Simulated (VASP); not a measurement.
**MgF2 (d3): single point with PBE+D3(BJ)**

MgF2 (d3):

```xyz
12
Lattice="5.0123 0.0000 0.0000 0.0000 5.0123 0.0000 0.0000 0.0000 5.0123" Properties=species:S:1:pos:R:3 pbc="T T T"
Mg    0.0000    2.5062    2.5062
Mg    2.5062    2.5062    0.0000
Mg    2.5062    0.0000    2.5062
Mg    0.0000    0.0000    0.0000
F     1.7038    0.8023    4.2100
F     0.8023    4.2100    1.7038
F     4.2100    1.7038    0.8023
F     3.3085    3.3085    3.3085
F     1.7038    1.7038    1.7038
F     0.8023    3.3085    4.2100
F     4.2100    0.8023    3.3085
F     3.3085    4.2100    0.8023
```

- Program: VASP 6.6.1
- Task: single point
- Functional: PBE
- Dispersion: D3(BJ)
- Potentials or basis: VASP PAW PBE potentials, release 64 (Mg, F)
- Cutoff: 520 eV
- k mesh: 4 × 4 × 4
- Occupations: gaussian, width 0.1 eV
- Spin: no spin polarisation
- Dipole correction: no
- Further INCAR settings: ALGO = Normal; EDIFF = 1e-07; NBANDS = 44

| Item | Value |
| --- | --- |
| Pressure | -3.0 GPa |
| Band gap on the k mesh | 6.69 eV, direct |
| Dispersion energy per atom | -0.153 eV |

Levels at points of the mesh, in eV from the valence-band top:
```
           k point  band 28  band 29  band 30  band 31  band 32  band 33  band 34  band 35  band 36  band 37
(0.00, 0.00, 0.00)    -0.81    -0.25     0.00     0.00     0.00     6.69    12.36    12.36    12.36    13.11
(0.50, 0.00, 0.00)    -0.65    -0.28    -0.28    -0.06    -0.06     8.93     8.93    12.64    12.64    13.42
(0.50, 0.50, 0.00)    -0.83    -0.26    -0.26    -0.26    -0.26    10.48    10.48    10.48    10.48    13.37
(0.50, 0.50, 0.50)    -0.91    -0.47    -0.47    -0.47    -0.47    11.60    11.60    11.60    11.60    11.69
```

Wall time 100 s on 1 thread of Intel(R) Xeon(R) Platinum 8259CL CPU @ 2.50GHz (Skylake/Cascade Lake), with other jobs on the host, peak memory 0.26 GiB.

A hybrid or GW would open this gap; PBE tends to underestimate it.
